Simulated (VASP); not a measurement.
Write the native input for VASP 6.6.1 that does the following.

```
Task                   : single point
Functional             : PBE
Potentials or basis    : VASP PAW PBE potentials, release 64 (Y_sv, B, Si)
Cutoff                 : 420 eV
k mesh                 : 2 × 4 × 4
Occupations            : fermi-dirac, width 0.1 eV
Spin                   : no spin polarisation
Dipole correction      : no
Further INCAR settings : ALGO = Normal; EDIFF = 1e-06; NBANDS = 42
```

The structure of Y2SiB11 (a cell with a defect) lies in POSCAR:

```
Y2SiB11
1.0
    8.4075970000     -0.1372410000     -0.0006900000
   -0.0686200000      4.0394960000      0.0128400000
   -0.0003450000      0.0128400000      4.0672580000
Y B Si
2 11 1
Direct
    0.9731405187      0.9885834550      0.0484319056
    0.5103359721      0.0230903906      0.9818129686
    0.2696476218      0.2449175640      0.0849056822
    0.7508079258      0.4756910283      0.2189738602
    0.2509225573      0.6414455826      0.7528814192
    0.7329534204      0.5151675672      0.8034216138
    0.0780854359      0.4615908057      0.5232328643
    0.5645322620      0.6049681121      0.4748989950
    0.3630200795      0.5847678072      0.4630857116
    0.8932025237      0.5031474498      0.5242910326
    0.7088360357      0.2109832191      0.4842287045
    0.1997940385      0.7009612723      0.3095543767
    0.7553217530      0.7700306373      0.4475415571
    0.2394133295      0.1714644370      0.5475402819
```

The input as run:

INCAR

```
SYSTEM = Y2SiB11
ALGO     = Normal         ! electronic algorithm
EDIFF    = 1E-6           ! SCF threshold, eV
ENCUT    = 420            ! plane-wave cutoff, eV
GGA      = PE             ! functional
GGA_COMPAT= .FALSE.      
ISIF     = 2              ! what is computed and relaxed
ISMEAR   = -1             ! smearing method
LASPH    = .TRUE.         ! aspherical terms in the spheres
LCHARG   = .TRUE.         ! write CHGCAR
LELF     = .TRUE.         ! ELF
LREAL    = .FALSE.        ! projectors in reciprocal space
LVHAR    = .TRUE.       
LWAVE    = .FALSE.        ! write WAVECAR
NBANDS   = 42             ! bands
NELM     = 120            ! most SCF steps
PREC     = Accurate       ! precision mode
SIGMA    = 0.1            ! smearing width, eV
```

KPOINTS

```
k-points
0
G
  2 4 4
  0 0 0
```

Potentials or basis: VASP PAW PBE potentials, release 64 (Y_sv, B, Si).

Launch:

```console
$ cat potpaw_PBE.64/Y_sv/POTCAR potpaw_PBE.64/B/POTCAR potpaw_PBE.64/Si/POTCAR > POTCAR
$ mpirun -np 1 vasp_std > vasp.out
```

Results of the run:

```yaml
Pressure: 15.4 GPa
Largest_force: 8.351 eV/Å
Band_gap_on_the_k_mesh: zero (an odd number of electrons rules out a gap without spin polarisation)
```

Caveat: the k points lie up to 0.39 Å⁻¹ apart, too coarse for converged energies and pressures of a metal; an odd number of electrons without spin polarisation forces a metal; a magnetic or distorted state may lie lower.

It took 2.1 min on 1 thread of Intel Xeon 8481C (shared host), peak memory 0.24 GiB.
